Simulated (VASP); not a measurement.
# NaF (Villiaumite) (Fm-3m) in VASP: notebook

The runs below take NaF (Villiaumite) through elastic constants, density of states, vibrations by perturbation theory, with PBE.

All numbers are computed with VASP 6.6.1; they aren't measurements. Logs are shortened: lines on timing, memory, paths and dates and some standing lists are left out, and cuts for length are marked.

### Step 1. The cell of the first run

Symmetry: Fm-3m, No. 225, cubic system. Conventional cell: a = 4.701 Å, b = 4.701 Å, c = 4.701 Å, α = 90.00°, β = 90.00°, γ = 90.00°. Na (site symmetry m-3m) has 6 F at 2.35 Å within 3.1 Å. Within 3.1 Å of F (site symmetry m-3m) lie 6 Na at 2.35 Å.

### Step 2. Elastic constants, PBE

INCAR reads:

```
PREC     = Accurate       # precision mode
ENCUT    = 600            # plane-wave cutoff, eV
EDIFF    = 1E-8           # SCF threshold, eV
ISMEAR   = 0              # smearing method
SIGMA    = 0.01           # smearing width, eV
LREAL    = F              # projectors in reciprocal space
LASPH    = T              # aspherical terms in the spheres
NELM     = 80             # most SCF steps
ALGO     = Normal         # electronic algorithm
ISIF     = 3              # what is computed and relaxed
LWAVE    = F              # write WAVECAR
LCHARG   = F              # write CHGCAR
GGA      = PE             # functional
IBRION   = 6              # ionic algorithm
NFREE    = 2            
POTIM    = 0.015          # step
NSW      = 1              # ionic steps
```

KPOINTS reads:

```
regular mesh
0
Gamma
  8 8 8
```

POSCAR reads:

```
NaF
1.0
    0.0000000000      2.3505023538      2.3505023538
    2.3505023538      0.0000000000      2.3505023538
    2.3505023538      2.3505023538      0.0000000000
Na F
1 1
Direct
    0.0000000000      0.0000000000      0.0000000000
    0.5000000000      0.5000000000      0.5000000000
```

Potentials or basis: VASP PAW PBE potentials, release 64 (Na_pv, F).

Launch:

```bash
> cat potpaw_PBE.64/Na_pv/POTCAR potpaw_PBE.64/F/POTCAR > POTCAR
> mpirun -np 1 vasp_std > vasp.out
```

OUTCAR:

```text
PREC = Accurate
   ENCUT = 600
   EDIFF = 1E-8
   ISMEAR = 0
   LREAL = F
   LASPH = T
   NELM = 80
   ISIF = 3
   GGA = PE
   IBRION = 6
   NFREE = 2
   POTIM = 0.015
   NSW = 1

 ion  position               nearest neighbor table
   1  0.000  0.000  0.000-
   2  0.500  0.500  0.500-

  LATTYP: Found a face centered cubic cell.
 ALAT       =     4.7010047076

  Lattice vectors:

 A1 = (   0.0000000000,   2.3505023538,   2.3505023538)
 A2 = (   2.3505023538,   0.0000000000,   2.3505023538)
 A3 = (   2.3505023538,   2.3505023538,   0.0000000000)

Analysis of symmetry for initial positions (statically):
=====================================================================
 Subroutine PRICEL returns:
 Original cell was already a primitive cell.

 Routine SETGRP: Setting up the symmetry group for a
 face centered cubic supercell.

 Subroutine GETGRP returns: Found 48 space group operations
 (whereof 48 operations were pure point group operations)
 out of a pool of 48 trial point group operations.

The static configuration has the point symmetry O_h .

Analysis of symmetry for dynamics (positions and initial velocities):
=====================================================================
 Subroutine PRICEL returns:
 Original cell was already a primitive cell.

 Routine SETGRP: Setting up the symmetry group for a
 face centered cubic supercell.

 Subroutine GETGRP returns: Found 48 space group operations
 (whereof 48 operations were pure point group operations)
 out of a pool of 48 trial point group operations.

The dynamic configuration has the point symmetry O_h .

 Subroutine INISYM returns: Found 48 space group operations
 (whereof 48 operations are pure point group operations),
 and found     1 'primitive' translations

----------------------------------------------------------------------------------------

                                     Primitive cell

  volume of cell :      25.9724

  direct lattice vectors                    reciprocal lattice vectors
     0.000000000  2.350502354  2.350502354    -0.212720485  0.212720485  0.212720485
     2.350502354  0.000000000  2.350502354     0.212720485 -0.212720485  0.212720485
     2.350502354  2.350502354  0.000000000     0.212720485  0.212720485 -0.212720485

  length of vectors
     3.324112307  3.324112307  3.324112307     0.368442687  0.368442687  0.368442687

  position of ions in fractional coordinates (direct lattice)
     0.000000000  0.000000000  0.000000000
     0.500000000  0.500000000  0.500000000

  ion indices of the primitive-cell ions
   primitive index   ion index
                 1           1
                 2           2

----------------------------------------------------------------------------------------

 KPOINTS: regular mesh

Automatic generation of k-mesh.
 Grid dimensions read from file:
 generate k-points for:    8    8    8

 Generating k-lattice:

  Cartesian coordinates                     Fractional coordinates (reciprocal lattice)
    -0.026590061  0.026590061  0.026590061     0.125000000  0.000000000  0.000000000
     0.026590061 -0.026590061  0.026590061     0.000000000  0.125000000  0.000000000
     0.026590061  0.026590061 -0.026590061     0.000000000  0.000000000  0.125000000

  Length of vectors
     0.046055336  0.046055336  0.046055336

  Shift w.r.t. Gamma in fractional coordinates (k-lattice)
     0.000000000  0.000000000  0.000000000

 Subroutine IBZKPT returns following result:
 ===========================================

 Found     29 irreducible k-points:

 Following reciprocal coordinates:
            Coordinates               Weight
  0.000000  0.000000  0.000000      1.000000
[... 58 lines left out ...]
   EFERMI_NEDOS =   21; number of points for ismear=-14 and -15
   IALGO  =     38    algorithm
   IMIX   =      4    mixing-type and parameters
     AMIX     =   0.40;   BMIX     =  1.00
     AMIX_MAG =   1.60;   BMIX_MAG =  1.00
  volume/ion in A,a.u.               =      12.99        87.64
  Fermi-wavevector in a.u.,A,eV,Ry     =   1.332335  2.517748 24.151933  1.775117
  Thomas-Fermi vector in A             =   2.461278
   LORBIT       =      0    0 simple, 1 ext, 2 COOP (PROOUT), +10 PAW based schemes
   GGA     = PE    functional components
   LHFCALC =     F    Hartree Fock is set to
   AEXX    =    0.0000 exact exchange contribution
   IVDW    =     0    specifies the selected vdW correction
   LEPSILON=     F    determine dielectric tensor
   LRPA    =     F    only Hartree local field effects (RPA)
 finite differences with symmetry
 non-spin polarized calculation
 Gauss-broadening in eV      SIGMA  =   0.01
  energy-cutoff  :      600.00
  volume of cell :       25.97
 maximum number of plane-waves:       893
   NGX = 13   NGY = 13   NGZ = 13

--------------------------------------- Ionic step        1  -------------------------------------------

 number of electron      14.0000002 magnetization

 Free energy of the ion-electron system (eV)
  ---------------------------------------------------
  ext. energy  EPLUGINS =         0.00000000
  ---------------------------------------------------
  free energy    TOTEN  =        -8.57122543 eV

  energy without entropy =       -8.57122543  energy(sigma->0) =       -8.57122543

------------------------ aborting loop because EDIFF is reached ----------------------------------------

  FORCE on cell =-STRESS in cart. coord.  units (eV):
  Direction    XX          YY          ZZ          XY          YZ          ZX
  --------------------------------------------------------------------------------------
  -------------------------------------------------------------------------------------
  Total       -0.0366497     -0.0366497     -0.0366497     -0.0000000      0.0000000      0.0000000
  in kB       -2.2608338     -2.2608338     -2.2608338     -0.0000000      0.0000000      0.0000000
  external PRESSURE =      -2.2608338 kB  Pullay stress =       0.0000000 kB
[... 89 lines left out ...]
  FREE ENERGIE OF THE ION-ELECTRON SYSTEM (eV)
  ---------------------------------------------------
  free  energy   TOTEN  =        -8.5700130189 eV

  energy  without entropy=       -8.5700130189  energy(sigma->0) =       -8.57001302

[... ionic steps 4 to 14 ...]

--------------------------------------- Ionic step       15  -------------------------------------------

 number of electron      13.9999999 magnetization

------------------------ aborting loop because EDIFF is reached ----------------------------------------
[... 67 lines left out ...]
--------------------------------------- Ionic step       17  -------------------------------------------

 number of electron      14.0000003 magnetization

 Free energy of the ion-electron system (eV)
  ---------------------------------------------------
  ext. energy  EPLUGINS =         0.00000000
  ---------------------------------------------------
  free energy    TOTEN  =        -8.57100496 eV

  energy without entropy =       -8.57100496  energy(sigma->0) =       -8.57100496

 E-fermi :  -2.1724     XC(G=0):  -8.9507

 val. band max:       -2.2679061001   @ k =   0.0000   0.0000   0.0000
 cond. band min:       3.8074352704   @ k =   0.0000   0.0000   0.0000
 fundamental gap:      6.0753413705
 Fermi energy:        -2.1723581850

 k-point     1 :       0.0000    0.0000    0.0000
  band No.  band energies     occupation
      1     -21.3765      2.00000
      2     -21.3434      2.00000
      3     -21.3434      2.00000
      4     -21.3386      2.00000
      5      -2.2679      2.00000
      6      -2.2679      2.00000
      7      -2.2679      2.00000
      8       3.8074      0.00000
      9      16.4023      0.00000
     10      16.4026      0.00000
     11      16.4026      0.00000
[... 309 lines left out ...]
 k-point    24 :      -0.3750    0.2500    0.1250
  band No.  band energies     occupation
      1     -21.8992      2.00000
      2     -21.3903      2.00000
      3     -21.3701      2.00000
      4     -20.6692      2.00000
      5      -3.5011      2.00000
      6      -2.8095      2.00000
      7      -2.5807      2.00000
      8       9.2391      0.00000
      9      10.1055      0.00000
     10      14.4064      0.00000
     11      16.2083      0.00000

 [... further k-points ...]
[... 5 lines left out ...]
  --------------------------------------------------------------------------------------
  -------------------------------------------------------------------------------------
  Total       -0.0331485     -0.0369150     -0.0369150      0.0000000      0.0000000     -0.0000000
  in kB       -2.0448561     -2.2771998     -2.2771998      0.0000000      0.0000000     -0.0000000
  external PRESSURE =      -2.1997519 kB  Pullay stress =       0.0000000 kB
[... 17 lines left out ...]
  FREE ENERGIE OF THE ION-ELECTRON SYSTEM (eV)
  ---------------------------------------------------
  free  energy   TOTEN  =        -8.5710049579 eV

  energy  without entropy=       -8.5710049579  energy(sigma->0) =       -8.57100496

 INTERNAL STRAIN TENSORS FROM STRAINED CELLS
 ============================================

 INTERNAL STRAIN TENSOR FOR ION    1 for displacements in x,y,z  (eV/Angst):
          X           Y           Z          XY          YZ          ZX
  --------------------------------------------------------------------------------
  x     0.00000    -0.00000    -0.00000     0.00000    -0.00000    -0.00000
  y     0.00000     0.00000    -0.00000     0.00000     0.00000     0.00000
  z     0.00000    -0.00000    -0.00000     0.00000    -0.00000     0.00000

 INTERNAL STRAIN TENSORS FROM DISPLACED ATOMS
 ============================================

 INTERNAL STRAIN TENSOR FOR ION    1 for displacements in x,y,z  (eV/Angst):
          X           Y           Z          XY          YZ          ZX
  --------------------------------------------------------------------------------
  x     0.00000     0.00000     0.00000     0.00000     0.00000     0.00000
  y     0.00000     0.00000     0.00000     0.00000     0.00000     0.00000
  z     0.00000     0.00000     0.00000     0.00000     0.00000     0.00000

 INTERNAL STRAIN TENSOR FOR ION    2 for displacements in x,y,z  (eV/Angst):
          X           Y           Z          XY          YZ          ZX
  --------------------------------------------------------------------------------
  x     0.00000     0.00000     0.00000     0.00000     0.00000     0.00000
  y     0.00000     0.00000     0.00000     0.00000     0.00000     0.00000
  z     0.00000     0.00000     0.00000     0.00000     0.00000     0.00000

 Eigenvectors and eigenvalues of the dynamical matrix
 ----------------------------------------------------

   1 f  =    6.812926 THz    42.806880 2PiTHz  227.254766 cm-1    28.175987 meV
             X         Y         Z           dx          dy          dz
      0.000000  0.000000  0.000000    -0.590593   -0.326915    0.000000
      2.350502  2.350502  2.350502     0.645492    0.357304    0.000000
[... 21 lines left out ...]
   6 f/i=    0.021967 THz     0.138025 2PiTHz    0.732751 cm-1     0.090850 meV
             X         Y         Z           dx          dy          dz
      0.000000  0.000000  0.000000     0.737222    0.008098    0.027642
      2.350502  2.350502  2.350502     0.674521    0.007410    0.025291

--------------------------------------------------------------------------------------------------------

 ELASTIC MODULI CONTR FROM IONIC RELAXATION (kBar)
 Direction    XX          YY          ZZ          XY          YZ          ZX
 --------------------------------------------------------------------------------
 XX           0.0000      0.0000      0.0000      0.0000      0.0000      0.0000
 YY           0.0000      0.0000      0.0000      0.0000      0.0000      0.0000
 ZZ           0.0000      0.0000      0.0000      0.0000      0.0000      0.0000
 XY           0.0000      0.0000      0.0000      0.0000      0.0000      0.0000
 YZ           0.0000      0.0000      0.0000      0.0000      0.0000      0.0000
 ZX           0.0000      0.0000      0.0000      0.0000      0.0000      0.0000
 --------------------------------------------------------------------------------

 TOTAL ELASTIC MODULI (kBar)
 Direction    XX          YY          ZZ          XY          YZ          ZX
 --------------------------------------------------------------------------------
 XX         905.3888    211.0951    211.0951      0.0000     -0.0000      0.0000
 YY         211.0951    905.3888    211.0951     -0.0000      0.0000      0.0000
 ZZ         211.0951    211.0951    905.3888     -0.0000      0.0000     -0.0000
 XY           0.0000     -0.0000     -0.0000    264.0531     -0.0000      0.0000
 YZ          -0.0000      0.0000      0.0000     -0.0000    264.0531      0.0000
 ZX           0.0000      0.0000     -0.0000      0.0000      0.0000    264.0531
 --------------------------------------------------------------------------------
```

Wall time 6.7 min (1 thread of Intel Xeon Platinum 8259CL at 2.50GHz (Skylake/Cascade Lake), shared host); peak memory 0.22 GiB.

Results:

```
Elastic constants C11, C12, C44                         : 90, 21, 26 GPa
Voigt bulk modulus                                      : 44 GPa
Highest phonon frequency at Γ, LO-TO splitting left out : 227 cm⁻¹
```

Phonon frequencies in cm⁻¹ (negative: imaginary):
| q point | frequencies |
| --- | --- |
| (0.000, 0.000, 0.000) | -1 -1 -1 227 227 227 |

Elastic tensor in Voigt notation (GPa, in the Cartesian axes of the cell as first typed):
```
90 21 21  0  0  0
21 90 21  0  0  0
21 21 90  0  0  0
 0  0  0 26  0  0
 0  0  0  0 26  0
 0  0  0  0  0 26
```

Clamped-ion elastic tensor (GPa):
```
90 21 21  0  0  0
21 90 21  0  0  0
21 21 90  0  0  0
 0  0  0 26  0  0
 0  0  0  0 26  0
 0  0  0  0  0 26
```

Pressure term: the cell is under a tension of 0.23 GPa (a pressure of −0.23 GPa), the mean of the first three numbers on OUTCAR's first "in kB" line. VASP's IBRION = 6 tables leave the pressure out of the nine constants of the upper-left block (C11, C12, …, C33). This is a convention, and it matters only for a stressed cell: the moduli and the test of stability need the slopes of stress against strain, which include it. So 0.23 GPa was taken from those nine, and the others, such as C44, are unchanged. That makes C11 90 GPa in place of 91. The table in the OUTCAR excerpt is as VASP printed it.

[end of part 1 of 2]
